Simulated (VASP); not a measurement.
A run of VASP 6.6.1:

The input INCAR:

```
SYSTEM = Sc2GaAs3
ALGO = Normal
EDIFF = 1E-6
ENCUT = 520
GGA = PE
ISIF = 2
ISMEAR = 0
LASPH = .True.
LCHARG = .True.
LELF = .True.
LREAL = .False.
LVHAR = .True.
LWAVE = .False.
NBANDS = 34
NELM = 60
PREC = Accurate
SIGMA = 0.1
```

The input KPOINTS:

```
k-points
0
Gamma
  8 8 4
  0 0 0
```

POSCAR

```
Sc2GaAs3
1.0
    3.7786909928      0.0000000000      0.0000000000
    0.0000000000      3.7786909928      0.0000000000
    0.0000000000      0.0000000000     10.1392727291
Sc Ga As
2 1 3
Direct
    0.0000000000      0.0000000000      0.9246232652
    0.5000000000      0.5000000000      0.6489442143
    0.5000000000      0.5000000000      0.1696056103
    0.0000000000      0.0000000000      0.6347462049
    0.0000000000      0.0000000000      0.2099190521
    0.5000000000      0.5000000000      0.9121616633
```

Potentials or basis: VASP PAW PBE potentials, release 64 (Sc_sv, Ga_d, As).

Command:

```sh
$ cat potpaw_PBE.64/Sc_sv/POTCAR potpaw_PBE.64/Ga_d/POTCAR potpaw_PBE.64/As/POTCAR > POTCAR
$ mpirun -np 1 vasp_std > vasp.out
```

Hardware: 1 thread of Intel(R) Xeon(R) Platinum 8259CL CPU @ 2.50GHz (Skylake/Cascade Lake), with other jobs on the host.

Problem. How long does it take, and how much memory?

Solution. Run time: 3.3 min on 1 thread of Intel(R) Xeon(R) Platinum 8259CL CPU @ 2.50GHz (Skylake/Cascade Lake), on a shared host, peak memory 0.37 GiB. Counts: scf iterations 16, k points 45.
